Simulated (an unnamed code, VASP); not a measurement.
BaTiO3: VASP beside the unnamed code

```
Ba Ti O
1.0
     3.85315    0.00000    0.00000
     0.00000    3.85315    0.00000
     0.00000    0.00000    3.98901
Ba Ti O
1 1 3
Direct
  0.00000 0.00000 0.99261
  0.50000 0.50000 0.47453
  0.50000 0.50000 0.03157
  0.50000 0.00000 0.51464
  0.00000 0.50000 0.51464
```

Change from the starting cell: strain -0.030 along x and y, -0.030 along z, atoms carried along.

Alike in both runs: task single point; functional r2SCAN; k mesh 8 × 8 × 8; occupations gaussian, width 0.05 eV; no spin polarisation.

```csv
,VASP,unnamed code
version,VASP 6.6.1,unnamed code
potentials or method,"VASP PAW PBE potentials, release 64 (Ba_sv, Ti_sv, O)","scalar-relativistic, plane waves, PAW"
plane-wave cutoff (eV),520,500
valence electrons in the cell,40,40
```

The unnamed code gave:

* gap on the k mesh at the Fermi level (eV): 2.46
* least direct gap on the mesh (eV): 2.88
* pressure (GPa): 19.5
* traceless stress, the component that is largest in VASP (GPa): -0.26
* rms of the force components (eV/Å): 0.404

**Question.** What did VASP give for the same quantities?

**Answer.** gap on the k mesh at the Fermi level (eV): 2.42; least direct gap on the mesh (eV): 2.89; pressure (GPa): 22.2; traceless stress, the component that is largest in VASP (GPa): -0.13; rms of the force components (eV/Å): 0.472.

VASP's potentials were made for PBE, not for r2SCAN. Atom by atom the forces differ by 0.070 eV/Å (rms over components). The functional is the same, so the differences come from potentials, cutoffs and numerics.

Neither program's run includes spin-orbit coupling.

Time and hardware:

|  | VASP | unnamed code |
| --- | --- | --- |
| wall time | not given | 15 s |
| run on | 1 core | 2 threads |
| processor | Intel Xeon 6975P-C (Granite Rapids) | Intel Xeon Platinum 8259CL (Skylake/Cascade Lake) |
| launch command | `mpirun -np 1 vasp_std > vasp.out` | `dft run input.yaml --threads 2 --pin off --max-ram 5120MiB --backend cpu --events-out ev --progress --plain --runs-dir out` |

Each run was timed once on a shared host, so it is rough. A run may also have computed things that aren't shown. The unnamed code was a development build.
